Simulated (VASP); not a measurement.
Here is a VASP 6.6.1 calculation.

File INCAR:

```
SYSTEM = Pb
ALGO = Normal
EDIFF = 1E-6
ENCUT = 500
GGA = PE
GGA_COMPAT = .False.
ISIF = 2
ISMEAR = -1
LASPH = .True.
LCHARG = .False.
LREAL = .False.
LWAVE = .False.
NBANDS = 13
NELM = 120
PREC = Accurate
SIGMA = 0.08
```

KPOINTS

```
k-points
0
Gamma
  11 11 11
  0 0 0
```

The input POSCAR:

```
Pb
1.0
    3.2563209413      0.0000000000      0.0000000000
    0.0000000000      3.2563209413      0.0000000000
    0.0000000000      0.0000000000      3.2563209413
Pb
1
Direct
    0.0000000000      0.0000000000      0.0000000000
```

Potentials or basis: VASP PAW PBE potentials, release 64 (Pb_d).

The run is started by

```bash
$ cat potpaw_PBE.64/Pb_d/POTCAR > POTCAR
$ mpirun -np 1 vasp_std > vasp.out
```

(1) What does it give for the pressure?

(2) Predict the band gap on the k mesh.

Answers

(1) -0.1 GPa.

(2) zero (bands 7 and 8 overlap by 6.46 eV).

Caveat: spin-orbit coupling is left out, which moves the levels of the heavy elements.

Cost: the PBE single point behind this took 8.6 s (wall time) on one MPI rank of Intel Xeon 8481C. The host was shared with other jobs, which can slow a run.
